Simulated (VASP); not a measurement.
## AlP: single point with PBE+D3(BJ)

AlP, a slab with vacuum:

```
Al P
1.0
     3.92631    0.00000    0.00000
    -1.96315    3.40028    0.00000
     0.00000    0.00000   17.51750
Al P
2 2
Direct
  0.33333 0.66667 0.25739
  0.33333 0.00000 0.47767
  0.66667 0.33333 0.25689
  0.00000 0.33333 0.47717
```

This cell differs from its parent crystal: layers slid over each other.

```json
{
 "Program": "VASP 6.6.1",
 "Task": "single point",
 "Functional": "PBE",
 "Dispersion": "D3(BJ)",
 "Potentials or basis": "VASP PAW PBE potentials, release 64 (Al, P)",
 "Cutoff": "400 eV",
 "k mesh": "9 × 9 × 1",
 "Occupations": "gaussian, width 0.05 eV",
 "Spin": "no spin polarisation",
 "Dipole correction": "yes",
 "Further INCAR settings": "ALGO = Normal; EDIFF = 1e-06; NBANDS = 16; NELMDL = -8"
}
```

```yaml
Largest_force: 0.147 eV/Å
Band_gap_on_the_k_mesh: 1.61 eV (least direct gap 1.64 eV)
Dispersion_energy_per_atom: -0.176 eV
```

Forces on the atoms (eV/Å):
```
Al   0.035 -0.039  0.099
Al  -0.035  0.039 -0.099
P   -0.141 -0.027 -0.032
P    0.141  0.027  0.032
```

Levels at points of the mesh, in eV from the valence-band top:
```
           k point  band 6  band 7  band 8  band 9  band 10  band 11
(0.00, 0.00, 0.00)   -1.22   -1.17   -1.15    1.95     2.47     4.21
```

Wall time 4.5 min on 1 thread of Intel Xeon 8481C, on a shared host, peak memory 0.33 GiB.

Caveat: the cell differs from its parent crystal (layers slid over each other).
